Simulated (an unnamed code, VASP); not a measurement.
One calculation of O, two programs

File INCAR:

```
PREC = Accurate
ENCUT = 600
EDIFF = 1E-6
ISMEAR = 0
SIGMA = 0.15
LREAL = False
LASPH = True
NELM = 120
ALGO = Normal
ISIF = 2
LWAVE = False
LCHARG = False
GGA = PS
NBANDS = 13
GGA_COMPAT = False
```

The input KPOINTS:

```
regular mesh
0
Gamma
  20 20 20
```

POSCAR

```
O
1.0
    0.0000000000      1.6761490266      4.5212885629
    1.6818956952      0.0000000000      4.5212885629
    1.6818956952      1.6761490266      0.0000000000
O
2
Direct
    0.0675080576      0.0675080576      0.9324919424
    0.9324919424      0.9324919424      0.0675080576
```

Input for the unnamed code:

```yaml
crystal:
  lattice:
    - [0.0, 1.6761490266, 4.5212885629]
    - [1.6818956952, 0.0, 4.5212885629]
    - [1.6818956952, 1.6761490266, 0.0]
  atoms:
    - { symbol: O, position: [0.0675080576, 0.0675080576, 0.9324919424] }
    - { symbol: O, position: [0.9324919424, 0.9324919424, 0.0675080576] }
basis:
  ecutwfc: 520.0
kpoints:
  mp_grid: { grid: [20, 20, 20] }
hamiltonian:
  xc: pbesol
scf:
  occupations: { method: gaussian, width: 0.15 }
output:
  forces: true
  stress: true
  eigenvalues: true
```

Alike in both runs: task single point; functional PBEsol; k mesh 20 × 20 × 20; occupations gaussian, width 0.15 eV; no spin polarisation.

```csv
,VASP,unnamed code
version,VASP 6.6.1,unnamed code
potentials or method,"VASP PAW PBE potentials, release 64 (O)","scalar-relativistic, plane waves, PAW"
plane-wave cutoff (eV),600,520
valence electrons in the cell,12,12
```

The unnamed code gave:

- gap on the k mesh at the Fermi level (eV): none
- pressure (GPa): -3.9
- traceless stress, the component that is largest in VASP (GPa): -4.37
- rms of the force components (eV/Å): 0.623

Which values does VASP return?

gap on the k mesh at the Fermi level (eV): none; pressure (GPa): -1.1; traceless stress, the component that is largest in VASP (GPa): 1.91; rms of the force components (eV/Å): 0.107.

VASP's potentials were made for PBE, not for PBEsol. Atom by atom the forces differ by 0.730 eV/Å (rms over components). A gap of «none» marks a metal or a gap that the smearing closes.

Noted on VASP's run: the standard files for N, O and F lose accuracy on very short bonds; spin is off for a triplet molecule.

How long it took:

- unnamed code: 16 s of wall time on 1 thread of an Arm Neoverse V2, started by `dft run input.yaml --threads 1 --pin off --max-ram 2048MiB --backend cpu --events-out ev --progress --plain --runs-dir out`.

Each time is that of a single run on a host shared with other jobs, which can slow it. A time includes anything else that the run computed. The unnamed code was a development build. These times show the scale of the cost.
